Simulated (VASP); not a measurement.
A run of VASP 6.6.1 is set up as follows.

File INCAR:

```
ALGO = Normal
DIPOL = 0.5 0.5 0.333
EDIFF = 1E-7
EDIFFG = -0.005
ENCUT = 500
GGA = CA
GGA_COMPAT = False
IBRION = 2
IDIPOL = 3
ISIF = 3
ISMEAR = -1
LASPH = True
LCHARG = False
LDIPOL = True
LREAL = False
LWAVE = False
NELM = 120
NELMDL = -8
NELMIN = 4
NSW = 80
PREC = Accurate
SIGMA = 0.02
```

File KPOINTS:

```
k-points
0
Gamma
  6 6 1
```

File POSCAR:

```
InAs
1.0
    4.3591146256      0.0000000000      0.0000000000
   -2.1795573128      3.7751040038      0.0000000000
    0.0000000000      0.0000000000     24.6000000000
In As
1 1
Direct
    0.3333333333      0.6666666667      0.3198553833
    0.6666666667      0.3333333333      0.3468112833
```

Potentials or basis: VASP PAW LDA potentials, release 64 (In_d, As).

Run with:

```console
$ cat potpaw_LDA.64/In_d/POTCAR potpaw_LDA.64/As/POTCAR > POTCAR
$ mpirun -np 1 vasp_std > vasp.out
```

(1) What does it give for the relaxed cell?

(2) Estimate the space group after relaxing (to 0.1 Å).

## Answers

(1) a = 4.260 Å, b = 4.260 Å, c = 24.424 Å, α = 90.00°, β = 90.00°, γ = 120.00°.

(2) P3m1 (No. 156).

Caveat: the relaxation moved the vacuum too, so the length across it says nothing of the material.

Run time: the LDA cell relaxation behind this (2 atoms in its input) took 5.2 min of wall time on one MPI rank of Intel Xeon (Emerald Rapids). The host was shared with other jobs, which can slow a run.
